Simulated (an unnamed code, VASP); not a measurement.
## Sb5P2: VASP beside the unnamed code

```
Sb P
1.0
     6.71907    0.00000   -0.24758
     0.00000    3.02472    0.00000
    -1.65079    0.00000    9.28761
Sb P
5 2
Cartesian
  0.5133 0.0000 5.2951
  4.5550 0.0000 3.7449
  3.4286 0.0000 6.5175
  1.6397 0.0000 2.5226
  3.3595 0.0000 -0.1238
  -1.0680 0.0000 8.3419
  6.1363 0.0000 0.6981
```

Alike in both runs: functional PBE; k mesh 6 × 12 × 4; occupations gaussian, width 0.1 eV; no spin polarisation.

The unnamed code relaxed the structure, and its values are those at the end. VASP's run is a single point on that final structure, the one shown.

|  | VASP | unnamed code |
| --- | --- | --- |
| version | VASP 6.6.1 | unnamed code |
| potentials or method | VASP PAW PBE potentials, release 64 (Sb, P) | scalar-relativistic, plane waves, PAW |
| plane-wave cutoff (eV) | 520 | 420 |
| valence electrons in the cell | 35 | 85 |

|  | VASP | unnamed code | unnamed code less VASP |
| --- | --- | --- | --- |
| gap on the k mesh at the Fermi level (eV) | none | none | - |
| pressure (GPa) | 0.0 | 0.0 | +0.03 |
| rms of the force components (eV/Å) | 0.013 | 0.001 | -0.0127 |

A gap of «none» marks a metal or a gap that the smearing closes. VASP's potentials hold 35 valence electrons a cell and the unnamed code's 85, so a difference there can come from the potentials and not from the codes.

Neither program's run includes spin-orbit coupling.

Time and hardware:

- unnamed code: 8.3 min of wall time on 1 thread of an Arm Neoverse V1, started by `dft run input.yaml --threads 1 --pin off --max-ram 2560MiB --backend cpu --events-out ev --progress --plain --runs-dir out`.

Each run was timed once on a host shared with other jobs, which can slow it. The unnamed code's time covers its whole relaxation, of 9 steps. The unnamed code was a development build.
